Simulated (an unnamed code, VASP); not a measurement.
# Two plane-wave programs on MgS

```xyz
2
Lattice="0.0000 2.7969 2.7969 2.7969 0.0000 2.7969 2.7969 2.7969 0.0000" Properties=species:S:1:pos:R:3 pbc="T T T"
Mg    0.0000    0.0000    0.0000
S     1.3985    1.3985    1.3985
```

Alike in both runs: functional LDA; k mesh 8 × 8 × 8; occupations gaussian, width 0.02 eV; no spin polarisation.

The unnamed code relaxed the structure, and its values are those at the end. VASP's run is a single point on that final structure, the one shown.

|  | VASP | unnamed code |
| --- | --- | --- |
| version | VASP 6.6.1 | unnamed code |
| potentials or method | VASP PAW LDA potentials, release 64 (Mg, S), cutoff 600 eV | scalar-relativistic, plane waves, PAW |
| valence electrons in the cell | 8 | 16 |

The unnamed code gave:

| Item | Value |
| --- | --- |
| gap on the k mesh at the Fermi level (eV) | 3.36 |
| least direct gap on the mesh (eV) | 3.36 |
| pressure (GPa) | 0.0 |

Problem. Estimate VASP's values.

Solution. gap on the k mesh at the Fermi level (eV): 3.38; least direct gap on the mesh (eV): 3.38; pressure (GPa): -0.3.

LDA's correlation is that of Perdew and Zunger in VASP and of Perdew and Wang (1992) in the unnamed code. VASP's potentials hold 8 valence electrons a cell and the unnamed code's 16, so a difference there can come from the potentials and not from the codes.

How long it took:

- unnamed code: 2.9 s of wall time on 4 threads of an AMD EPYC 7R43 (Zen 3), started by `dft run input.yaml --threads 4 --pin off --max-ram 12288MiB --backend cpu --events-out ev --progress --plain --runs-dir out`.

Each time is that of a single run on a host shared with other jobs, which can slow it. The unnamed code's time covers its whole relaxation, of 5 steps. The unnamed code was a development build. These times show the scale of the cost.
